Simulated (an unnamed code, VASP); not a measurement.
## One calculation of SrTiO3, two programs

The input INCAR:

```
SYSTEM = SrTiO3
PREC = Accurate
ENCUT = 520
EDIFF = 1E-7
ISMEAR = 0
SIGMA = 0.05
LREAL = .False.
LASPH = .True.
NELM = 80
ALGO = Normal
ISIF = 2
LWAVE = .False.
LCHARG = .False.
GGA = PE
NBANDS = 28
```

File KPOINTS:

```
regular mesh
0
Gamma
  8 8 8
  0 0 0
```

Contents of POSCAR:

```
SrTiO3
1.0
    3.9364094381      0.0000000000      0.0000000000
    0.0000000000      3.9364094381      0.0000000000
    0.0000000000      0.0000000000      3.9364094381
Sr Ti O
1 1 3
Direct
    0.0273987130      0.0000000000      0.0000000000
    0.4868693660      0.5000000000      0.5000000000
   -0.0345519897      0.5000000000      0.5000000000
    0.4618928090      0.0000000000      0.5000000000
    0.4618928090      0.5000000000      0.0000000000
```

Input for the unnamed code:

```yaml
crystal:
  lattice:
    - [3.9364094381, 0.0, 0.0]
    - [0.0, 3.9364094381, 0.0]
    - [0.0, 0.0, 3.9364094381]
  atoms:
    - { symbol: Sr, position: [0.027398713, 0.0, 0.0] }
    - { symbol: Ti, position: [0.486869366, 0.5, 0.5] }
    - { symbol: O, position: [-0.0345519897, 0.5, 0.5] }
    - { symbol: O, position: [0.461892809, 0.0, 0.5] }
    - { symbol: O, position: [0.461892809, 0.5, 0.0] }
basis:
  ecutwfc: 520.0
kpoints:
  mp_grid: { grid: [8, 8, 8] }
hamiltonian:
  xc: pbe
  pseudopotentials: { kind: paw, paw: { folder: soft_1 } }
scf:
  occupations: { method: gaussian, width: 0.05 }
output:
  forces: true
  stress: true
  eigenvalues: true
```

Change from the starting cell: mode 1 frozen in at -0.096 Å and mode 7 at +0.115 Å (largest displacements).

Alike in both runs: task single point; functional PBE; k mesh 8 × 8 × 8; occupations gaussian, width 0.05 eV; no spin polarisation.

|  | VASP | unnamed code |
| --- | --- | --- |
| version | VASP 6.6.1 | unnamed code |
| potentials or method | VASP PAW PBE potentials, release 64 (Sr_sv, Ti_sv, O) | scalar-relativistic, plane waves, PAW |
| plane-wave cutoff (eV) | 520 | 520 |
| valence electrons in the cell | 40 | 40 |

The unnamed code gave:

```
gap on the k mesh at the Fermi level (eV)                     : 1.90
least direct gap on the mesh (eV)                             : 2.30
pressure (GPa)                                                : 1.5
traceless stress, the component that is largest in VASP (GPa) : 1.01
rms of the force components (eV/Å)                            : 0.213
```

Task: What did VASP give for the same quantities?

Result: gap on the k mesh at the Fermi level (eV): 1.86; least direct gap on the mesh (eV): 2.28; pressure (GPa): 2.2; traceless stress, the component that is largest in VASP (GPa): 1.03; rms of the force components (eV/Å): 0.217.

Atom by atom the forces differ by 0.016 eV/Å (rms over components).

How long it took:

|  | unnamed code | VASP |
| --- | --- | --- |
| wall time | 14 s | not given |
| run on | 2 threads | 1 core |
| processor | Arm Neoverse N1 | Intel Xeon Platinum 8488C (Sapphire Rapids) |
| launch command | `dft run input.yaml --threads 2 --pin off --max-ram 4096MiB --backend cpu --events-out ev --progress --plain --runs-dir out` | `mpirun -np 1 vasp_std > vasp.out` |

Each time is that of a single run on a shared host, so it is rough. A run may also have computed things that aren't shown. The unnamed code was a development build.
